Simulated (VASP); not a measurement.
Write the native input for VASP 6.6.1 that does the following.

```yaml
Task: relaxation of shape and atoms at fixed volume
Functional: PBE
Potentials_or_basis: VASP PAW PBE potentials, release 64 (Mn_pv)
Cutoff: 600 eV
k_mesh: 21 × 21 × 10
Occupations: gaussian, width 0.1 eV
Spin: no spin polarisation
Dipole_correction: no
Further_INCAR_settings: ALGO = Fast; EDIFF = 1e-06; IBRION = 2; EDIFFG = -0.01; NSW = 50; ISIF = 4
```

The structure of Mn lies in POSCAR:

```
Mn
1.0
    2.5299272257      0.0000000000      0.0000000000
   -1.2649636129      2.1909812472      0.0000000000
    0.0000000000      0.0000000000      4.0943281788
Mn
2
Direct
    0.6666666667      0.3333333333      0.7500000000
    0.3333333333      0.6666666667      0.2500000000
```

This isn't the form of Mn at room conditions, which is a 58-atom cubic cell.

These files were run (other wordings do the same):

INCAR

```
  ALGO = Fast
  EDIFF = 1E-6
  EDIFFG = -0.01
  ENCUT = 600
  GGA = PE
  IBRION = 2
  ISIF = 4
  ISMEAR = 0
  LASPH = T
  LCHARG = F
  LREAL = F
  LWAVE = F
  NELM = 100
  NSW = 50
  PREC = Accurate
  SIGMA = 0.1
```

KPOINTS

```
k-points
0
Gamma
  21 21 10
```

Potentials or basis: VASP PAW PBE potentials, release 64 (Mn_pv).

Launch:

```sh
$ cat potpaw_PBE.64/Mn_pv/POTCAR > POTCAR
$ mpirun -np 1 vasp_std > vasp.out
```

Results of the run:

```yaml
Pressure_after_relaxing: -14.6 GPa
Band_gap_on_the_k_mesh: zero (bands 13 and 14 overlap by 1.99 eV)
```

Caveat: the run has no spin polarisation.

It took 72 s on 1 thread of AMD EPYC 9R45 96-Core Processor (Zen 5), with other jobs on the host, peak memory 0.2 GiB.
